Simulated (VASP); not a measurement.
Input of a VASP 6.6.1 run:

Contents of INCAR:

```
PREC = Accurate
ENCUT = 520
EDIFF = 1E-6
ISMEAR = 1
SIGMA = 0.1
LREAL = Auto
LASPH = T
NELM = 80
ALGO = Normal
ISIF = 2
LWAVE = F
LCHARG = T
GGA = PE
LELF = T
LVHAR = T
NBANDS = 158
LUSENCCL = F
```

KPOINTS

```
Automatic mesh
0
Gamma
  2 2 2
```

POSCAR

```
Al16HRu16
1.0
    0.0000000000      6.0068828200      6.0068828200
    6.0068828200      0.0000000000      6.0068828200
    6.0068828200      6.0068828200      0.0000000000
Al Ru H
16 16 1
Direct
    0.0005104977      0.0001420870     -0.0005624381
    0.2485098419      0.2525335595      0.2498185074
   -0.0025740472      0.0014455085      0.5009223736
    0.2498189236      0.2494436873      0.7501509743
    0.0029593552      0.4997914209     -0.0003560083
    0.2500043775      0.7497602559      0.2498290786
    0.0003580060      0.4981496376      0.5014428598
    0.2500065417      0.7471595725      0.7525865137
    0.5001891314     -0.0000400374     -0.0003648315
    0.7501579663      0.2470043190      0.2524367539
    0.5028020507     -0.0000516075      0.4998003274
    0.7518087393      0.2495918507      0.7499983161
    0.5001948748      0.4986737863     -0.0018525415
    0.7629671890      0.7536595328      0.2459389577
    0.4962969296      0.4869896064      0.5125952332
    0.7512824264      0.7497651669      0.7470477841
    0.1249243614      0.1250209173      0.1249726393
    0.3752431282      0.3747142349      0.3746666228
    0.1275774845      0.1223912672      0.6241423568
    0.3756614816      0.3720934080      0.8775640641
    0.1279372385      0.6242307553      0.1252911073
    0.3698060319      0.8801585878      0.3786244160
    0.1250358168      0.6249268735      0.6248747666
    0.3753342736      0.8746215229      0.8745659200
    0.6250260930      0.1249187844      0.1248871540
    0.8736637882      0.3762925077      0.3748068786
    0.6257275383      0.1220198599      0.6275038340
    0.8745205554      0.3754419002      0.8772071402
    0.6289948736      0.6209687473      0.1194267512
    0.8778716279      0.8743060515      0.3753525860
    0.6251696783      0.6247806246      0.6233048175
    0.8752341535      0.8746996000      0.8746781247
    0.5515527103      0.6984110770      0.3011691012
```

Potentials or basis: VASP PAW PBE potentials, release 64 (Al, Ru_pv, H).

Launch:

```console
$ cat potpaw_PBE.64/Al/POTCAR potpaw_PBE.64/Ru_pv/POTCAR potpaw_PBE.64/H/POTCAR > POTCAR
$ mpirun -np 1 vasp_std > vasp.out
```

Q: Predict the pressure.

A: 1.2 GPa.

Q: Estimate the band gap on the k mesh.

A: Zero (an odd number of electrons rules out a gap without spin polarisation).

Q: Estimate the largest force.

A: 0.014 eV/Å.

Forces in eV/Å, atoms in the order of the input:
```
Al  -0.001 -0.004  0.005
Al  -0.002  0.005 -0.002
Al  -0.002  0.005  0.002
Al  -0.001 -0.004 -0.005
Al   0.001 -0.004 -0.005
Al  -0.002 -0.001 -0.005
Al   0.001  0.002  0.001
Al   0.000 -0.005  0.005
Al  -0.003 -0.001  0.004
Al   0.001 -0.005  0.005
Al   0.000 -0.004 -0.005
Al   0.000  0.003 -0.001
Al   0.003  0.005  0.002
Al   0.000 -0.005  0.002
Al   0.001 -0.005 -0.001
Al   0.004  0.005 -0.002
Ru  -0.002 -0.002  0.000
Ru   0.003  0.001 -0.001
Ru   0.007  0.002  0.000
Ru  -0.002 -0.001  0.002
Ru   0.001 -0.001 -0.002
Ru   0.014 -0.001  0.000
Ru  -0.003  0.001 -0.001
Ru   0.003 -0.002  0.000
Ru  -0.003  0.000  0.001
Ru  -0.001  0.006  0.000
Ru   0.001 -0.002  0.002
Ru  -0.007  0.001  0.000
Ru  -0.014 -0.002  0.000
Ru  -0.002 -0.001 -0.002
Ru   0.001  0.005  0.000
Ru   0.003  0.001  0.001
H    0.001  0.010  0.000
```

Caveat: the k points lie up to 0.45 Å⁻¹ apart, too coarse for converged energies and pressures of a metal.

The PBE single point behind this (33 atoms in its input) needed 5.2 min of wall time on one NVIDIA H100 GPU, with one MPI rank of AMD EPYC 7R13 (Zen 3). The host and GPU were shared with other jobs.
